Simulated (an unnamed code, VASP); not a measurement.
Given: the input of a run of VASP 6.6.1 on FeNi.

File INCAR:

```
  PREC = Accurate
  ENCUT = 520
  EDIFF = 1E-6
  ISMEAR = -1
  SIGMA = 0.05
  LREAL = False
  LASPH = True
  NELM = 150
  ALGO = Normal
  ISIF = 2
  LWAVE = False
  LCHARG = False
  ISPIN = 2
  MAGMOM = 1 3
  LORBIT = 11
  LMAXMIX = 4
  GGA = PS
  NBANDS = 20
```

Contents of KPOINTS:

```
regular mesh
0
Gamma
  10 10 8
```

File POSCAR:

```
FeNi
1.0
    2.4812916134      0.0000000000      0.0000000000
    0.0000000000      2.4812916134      0.0000000000
    0.0000000000      0.0000000000      3.5088774414
Ni Fe
1 1
Direct
    0.5000000000      0.5000000000      0.5000000000
    0.0000000000      0.0000000000      0.0000000000
```

Potentials or basis: VASP PAW PBE potentials, release 64 (Ni, Fe).

Run with:

```console
$ cat potpaw_PBE.64/Ni/POTCAR potpaw_PBE.64/Fe/POTCAR > POTCAR
$ mpirun -np 1 vasp_std > vasp.out
```

Problem. Translate it to the unnamed code. Potentials there: unnamed-code PAW.

Solution. As run (the cutoff follows the program's own potentials):

The input input.yaml:

```yaml
crystal:
  lattice:
    - [2.4812916134, 0.0, 0.0]
    - [0.0, 2.4812916134, 0.0]
    - [0.0, 0.0, 3.5088774414]
  atoms:
    - { symbol: Ni, position: [0.5, 0.5, 0.5], spin: 1.0 }
    - { symbol: Fe, position: [0.0, 0.0, 0.0], spin: 3.0 }
hamiltonian:
  xc: pbesol
  pseudopotentials: { kind: paw }
magnetization:
  spin_polarized: true
kpoints:
  mp_grid: { grid: [10, 10, 8] }
scf:
  occupations: { method: fermi_dirac, width: 0.05 }
output:
  forces: true
  stress: true
  eigenvalues: true
```

Potentials or basis: unnamed-code PAW.

Launch:

```bash
$ dft run input.yaml --threads 2 --pin off --max-ram 5632MiB --backend cpu --events-out ev --progress --plain --runs-dir out
```

Both were run:

|  | VASP | unnamed code | unnamed code less VASP |
| --- | --- | --- | --- |
| gap on the k mesh at the Fermi level (eV) | none | none | - |
| pressure (GPa) | 0.2 | 0.1 | -0.12 |
| traceless stress, the component that is largest in VASP (GPa) | 0.17 | 0.14 | -0.030 |
| net moment per atom (μB) | 1.62 | 1.62 | 0.000 |
| size of the moment on the site where the two differ most (μB) | 0.64 | 0.71 | +0.066 |

VASP's potentials were made for PBE, not for PBEsol. Site moments also hang on the region over which each program counts them. A gap of «none» marks a metal or a gap that the smearing closes. VASP's potentials hold 18 valence electrons a cell and the unnamed code's 34, so a difference there can come from the potentials and not from the codes.

Time and hardware:

|  | VASP | unnamed code |
| --- | --- | --- |
| wall time | not given | 7.1 s |
| run on | 1 core | 2 threads |
| processor | Intel Xeon 8259CL | Arm Neoverse V1 |
| launch command | `mpirun -np 1 vasp_std > vasp.out` | `dft run input.yaml --threads 2 --pin off --max-ram 5632MiB --backend cpu --events-out ev --progress --plain --runs-dir out` |

Each time is that of a single run on a host shared with other jobs, which can slow it. A time includes anything else that the run computed. The unnamed code was a development build. These times show the scale of the cost.
